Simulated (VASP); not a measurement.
Set up this calculation in VASP 6.6.1, as the native input.

```yaml
Task: single point
Functional: PBEsol
Potentials_or_basis: VASP PAW PBE potentials, release 64 (Zr_sv)
Cutoff: 520 eV
k_mesh: 18 × 18 × 10
Occupations: fermi-dirac, width 0.08 eV
Spin: no spin polarisation
Dipole_correction: no
Further_INCAR_settings: ALGO = Normal; EDIFF = 1e-06; NBANDS = 19
```

The structure of Zr lies in POSCAR:

```
Zr
1.0
    3.1609217607      0.0000000000      0.0000000000
   -1.5804608804      2.7374385442      0.0000000000
    0.0000000000      0.0000000000      5.0909611236
Zr
2
Direct
    0.3333333333      0.6666666667      0.2500000000
    0.6666666667      0.3333333333      0.7500000000
```

One way to write it, as run:

INCAR

```
PREC     = Accurate       # precision mode
ENCUT    = 520            # plane-wave cutoff, eV
EDIFF    = 1E-6           # SCF threshold, eV
ISMEAR   = -1             # smearing method
SIGMA    = 0.08           # smearing width, eV
LREAL    = False          # projectors in reciprocal space
LASPH    = True           # aspherical terms in the spheres
NELM     = 100            # most SCF steps
ALGO     = Normal         # electronic algorithm
ISIF     = 2              # what is computed and relaxed
LWAVE    = False          # write WAVECAR
LCHARG   = True           # write CHGCAR
GGA      = PS             # functional
LELF     = True           # ELF
LVHAR    = True         
NBANDS   = 19             # bands
```

KPOINTS

```
Automatic mesh
0
Gamma
  18 18 10
```

Potentials or basis: VASP PAW PBE potentials, release 64 (Zr_sv).

Command:

```console
$ cat potpaw_PBE.64/Zr_sv/POTCAR > POTCAR
$ mpirun -np 1 vasp_std > vasp.out
```

Results of the run:

| Quantity | Value |
| --- | --- |
| Pressure | 2.1 GPa |
| Band gap on the k mesh | zero (bands 12 and 13 overlap by 1.23 eV) |

Caveat: the PAW data sets were made with another functional, which shifts forces and pressure a little.

Wall time 2.1 min on 1 thread of Oxide Virtual Turin-like Processor (shared host), peak memory 0.24 GiB.
